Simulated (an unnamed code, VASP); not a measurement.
# InP in VASP and in the unnamed code

```
In P
1.0
     0.00000    2.78070    2.95379
     2.78070    0.00000    2.95379
     2.78070    2.78070    0.00000
In P
1 1
Direct
  0.00000 0.00000 0.00000
  0.25000 0.25000 0.25000
```

Change from the starting cell: biaxial_xy strain -5.9%.

Alike in both runs: task single point; functional HSE06; k mesh 6 × 6 × 6; no spin polarisation.

|  | VASP | unnamed code |
| --- | --- | --- |
| version | VASP 6.6.1 | unnamed code |
| potentials or method | VASP PAW PBE potentials, release 64 (In_d, P) | plane waves, PAW |
| plane-wave cutoff (eV) | 520 | 420 |
| occupations | gaussian, width 0.01 eV | fixed |
| valence electrons in the cell | 18 | 18 |

|  | VASP | unnamed code | unnamed code less VASP |
| --- | --- | --- | --- |
| gap on the k mesh at the Fermi level (eV) | 1.94 | 1.94 | +0.001 |
| pressure (GPa) | 10.2 | 10.5 | +0.28 |
| traceless stress, the component that is largest in VASP (GPa) | -1.90 | -1.89 | +0.013 |

The unnamed code's warnings: stress exchange threshold loose, stress scf threshold loose.

Run times:

|  | VASP | unnamed code |
| --- | --- | --- |
| wall time | not given | 65 s |
| run on | 2 cores (one MPI rank each) | 4 threads |
| processor | AMD EPYC 9R45 (Zen 5) | Arm Neoverse N1 |
| launch command | `mpirun -np 2 vasp_std > vasp.out` | `dft run input.yaml --threads 4 --pin off --max-ram 3686MiB --backend cpu --events-out ev --progress --plain --runs-dir out` |

Each run was timed once on a host shared with other jobs, which can slow it. A run may also have computed things that aren't shown. The unnamed code was a development build.
